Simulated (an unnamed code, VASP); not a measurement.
**Two plane-wave programs on Na2WF6**

```
Na W F
1.0
     0.00000    3.82111    3.82111
     3.82111    0.00000    3.82111
     3.82111    3.82111    0.00000
Na W F
2 1 6
Direct
  0.25000 0.25000 0.25000
  0.75000 0.75000 0.75000
  0.00000 0.00000 0.00000
  0.75000 0.25000 0.25000
  0.25000 0.75000 0.75000
  0.25000 0.75000 0.25000
  0.75000 0.25000 0.75000
  0.25000 0.25000 0.75000
  0.75000 0.75000 0.25000
```

Change from the starting cell: ordered vacancies on the cation sites of perovskite (Fm-3m, No. 225).

Alike in both runs: task single point; functional PBE; k mesh 4 × 4 × 4; occupations gaussian, width 0.1 eV; collinear spin.

|  | VASP | unnamed code |
| --- | --- | --- |
| version | VASP 6.6.1 | unnamed code |
| potentials or method | VASP PAW PBE potentials, release 64 (Na_pv, W_sv, F) | scalar-relativistic, plane waves, PAW |
| plane-wave cutoff (eV) | 520 | 420 |
| valence electrons in the cell | 70 | 74 |

VASP gave:

| Item | Value |
| --- | --- |
| gap on the k mesh at the Fermi level (eV) | none |
| pressure (GPa) | 15.5 |
| net moment per atom (μB) | 0.22 |
| size of the moment on the site where the two differ most (μB) | 1.56 |

Question: Which values does the unnamed code return?

Answer: gap on the k mesh at the Fermi level (eV): none; pressure (GPa): 14.2; net moment per atom (μB): 0.22; size of the moment on the site where the two differ most (μB): 0.83.

Site moments also hang on the region over which each program counts them. A gap of «none» marks a metal or a gap that the smearing closes. VASP's potentials hold 70 valence electrons a cell and the unnamed code's 74, so a difference there can come from the potentials and not from the codes. The unnamed code's warnings: no starting moments.

Neither program's run includes spin-orbit coupling.

Time and hardware:

- unnamed code: 7 s of wall time on 1 thread of an Arm Neoverse V1, started by `dft run input.yaml --threads 1 --pin off --max-ram 2048MiB --backend cpu --events-out ev --progress --plain --runs-dir out`.

Each time is that of a single run on a shared host, so it is rough. A time includes anything else that the run computed. The unnamed code was a development build.
